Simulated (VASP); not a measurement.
Input of a VASP 6.6.1 run:

File INCAR:

```
  PREC = Accurate
  ENCUT = 400
  EDIFF = 1E-6
  ISMEAR = 0
  SIGMA = 0.03
  LREAL = False
  LASPH = True
  NELM = 120
  ALGO = Normal
  ISIF = 2
  LWAVE = False
  LCHARG = True
  LDIPOL = True
  IDIPOL = 3
  DIPOL = 0.5 0.5 0.287
  GGA = PS
  LELF = True
  LVHAR = True
  LVACPOTAV = True
  NBANDS = 18
  GGA_COMPAT = False
  NELMDL = -8
```

KPOINTS

```
Automatic mesh
0
Gamma
  12 12 1
```

POSCAR

```
PtS2
1.0
    3.5358413736      0.0000000000      0.0000000000
   -1.7679206868      3.0621284533      0.0000000000
    0.0000000000      0.0000000000     28.7200000024
S Pt
2 1
Direct
    0.3333333333      0.6666666667      0.2441927293
    0.6666666667      0.3333333333      0.3289270478
    0.0000000000      0.0000000000      0.2865598886
```

Potentials or basis: VASP PAW PBE potentials, release 64 (S, Pt).

Run with:

```bash
$ cat potpaw_PBE.64/S/POTCAR potpaw_PBE.64/Pt/POTCAR > POTCAR
$ mpirun -np 1 vasp_std > vasp.out
```

Q: What does it give for the largest force?

A: 0.021 eV/Å.

Q: Estimate the band gap on the k mesh.

A: 1.79 eV (least direct gap 1.95 eV).

Forces in eV/Å, atoms in the order of the input:
```
S    0.000  0.000  0.021
S    0.000  0.000 -0.021
Pt   0.000  0.000  0.000
```

Caveat: the PAW data sets were made with another functional, which shifts forces and pressure a little; spin-orbit coupling is left out, which moves the levels of the heavy elements.

The PBEsol single point behind this (3 atoms in its input) took 95 s (wall time) on one MPI rank of Intel Xeon (Emerald Rapids). The host was shared with other jobs, which can slow a run.
